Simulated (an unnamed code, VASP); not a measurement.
One calculation of SnTe, two programs

Contents of INCAR:

```
SYSTEM = SnTe
  PREC = Accurate
  ENCUT = 520
  EDIFF = 1E-8
  ISMEAR = -1
  SIGMA = 0.08
  LREAL = .FALSE.
  LASPH = .TRUE.
  NELM = 100
  ALGO = Normal
  ISIF = 2
  LWAVE = .FALSE.
  LCHARG = .FALSE.
  LEFG = .TRUE.
  NBANDS = 17
```

Contents of KPOINTS:

```
regular mesh
0
G
  11 11 11
  0 0 0
```

The input POSCAR:

```
SnTe
1.0
   -0.0946950000      3.1091525000      3.1091525000
    3.1091525000     -0.0946950000      3.1091525000
    3.1091525000      3.1091525000     -0.0946950000
Sn Te
1 1
Direct
    0.0000000000      0.0000000000      0.0000000000
    0.5000000000      0.5000000000      0.5000000000
```

Input for the unnamed code:

```yaml
crystal:
  lattice:
    - [-0.094695, 3.1091525, 3.1091525]
    - [3.1091525, -0.094695, 3.1091525]
    - [3.1091525, 3.1091525, -0.094695]
  atoms:
    - { symbol: Sn, position: [0.0, 0.0, 0.0] }
    - { symbol: Te, position: [0.5, 0.5, 0.5] }
kpoints:
  mp_grid: { grid: [11, 11, 11] }
scf:
  occupations: { method: fermi_dirac, width: 0.08 }
hamiltonian:
  xc: lda
  pseudopotentials: { kind: all_electron, datasets: crystal }
output:
  forces: true
  stress: true
  eigenvalues: true
  efg: { contact_densities: true }
```

Change from the starting cell: equal xy, yz and zx shear strains of -3 %, crystal datasets.

Alike in both runs: task electric field gradients; functional LDA; k mesh 11 × 11 × 11; occupations fermi-dirac, width 0.08 eV; no spin polarisation.

|  | VASP | unnamed code |
| --- | --- | --- |
| version | VASP 6.6.1 | unnamed code |
| potentials or method | VASP PAW LDA potentials, release 64 (Sn_d, Te), cutoff 520 eV | all-electron PAW with datasets made for the crystal, scalar-relativistic |

```tsv
	VASP	unnamed code	unnamed code less VASP
pressure (GPa)	-1.7	-1.7	-0.04
traceless stress, the component that is largest in VASP (GPa)	0.49	0.49	+0.003
size of Vzz on the site where it differs most (V/Å²)	35.9	37.0	+1.11
```

LDA's correlation is that of Perdew and Zunger in VASP and of Perdew and Wang (1992) in the unnamed code. The unnamed code ran all-electron here, and VASP with PAW potentials.

Spin-orbit coupling is off throughout.

Time and hardware:

- unnamed code: 17 s of wall time on 1 thread of an Intel Xeon Platinum 8488C (Sapphire Rapids), started by `dft run input.yaml --threads 1 --pin off --max-ram 3072MiB --backend cpu --events-out ev --progress --plain --runs-dir out`.

Each run was timed once on a shared host, so it is rough. A time includes anything else that the run computed. The unnamed code was a development build. These times show the scale of the cost.
